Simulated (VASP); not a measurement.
Set up this calculation in VASP 6.6.1, as the native input.

* Task: single point
* Functional: PBE
* Potentials or basis: VASP PAW PBE potentials, release 64 (Sn_d)
* Cutoff: 500 eV
* k mesh: 5 × 5 × 3
* Occupations: fermi-dirac, width 0.1 eV
* Spin: no spin polarisation
* Dipole correction: no
* Further INCAR settings: ALGO = Normal; EDIFF = 1e-06; NBANDS = 36

The structure of Sn lies in POSCAR:

```
Sn
1.0
    3.1047210000      2.1142800000      0.0000000000
    3.1047210000     -2.1142800000      0.0000000000
    0.0000000000      0.0000000000     -8.1887230000
Sn
4
Direct
    0.1381000000      0.8619000000      0.8891000000
    0.3619000000      0.6381000000      0.3891000000
    0.8619000000      0.1381000000      0.1109000000
    0.6381000000      0.3619000000      0.6109000000
```

The input as run:

INCAR

```
PREC = Accurate
ENCUT = 500
EDIFF = 1E-6
ISMEAR = -1
SIGMA = 0.1
LREAL = False
LASPH = True
NELM = 120
ALGO = Normal
ISIF = 2
LWAVE = False
LCHARG = False
GGA = PE
NBANDS = 36
GGA_COMPAT = False
```

KPOINTS

```
Automatic mesh
0
Gamma
  5 5 3
```

Potentials or basis: VASP PAW PBE potentials, release 64 (Sn_d).

Command:

```console
$ cat potpaw_PBE.64/Sn_d/POTCAR > POTCAR
$ mpirun -np 1 vasp_std > vasp.out
```

Results of the run:

| Quantity | Value |
| --- | --- |
| Pressure | 27.7 GPa |
| Largest force | 13.099 eV/Å |
| Band gap on the k mesh | zero (bands 28 and 29 overlap by 3.89 eV) |

Caveat: the stress differs along the axes, from -2 to 60 GPa; spin-orbit coupling is left out, which moves the levels of the heavy elements; forces of over 1 eV/Å act on the atoms, so gaps and moduli don't describe the material at rest.

Run time: 56 s on 1 thread of Intel Xeon 8481C (shared host), peak memory 0.22 GiB.
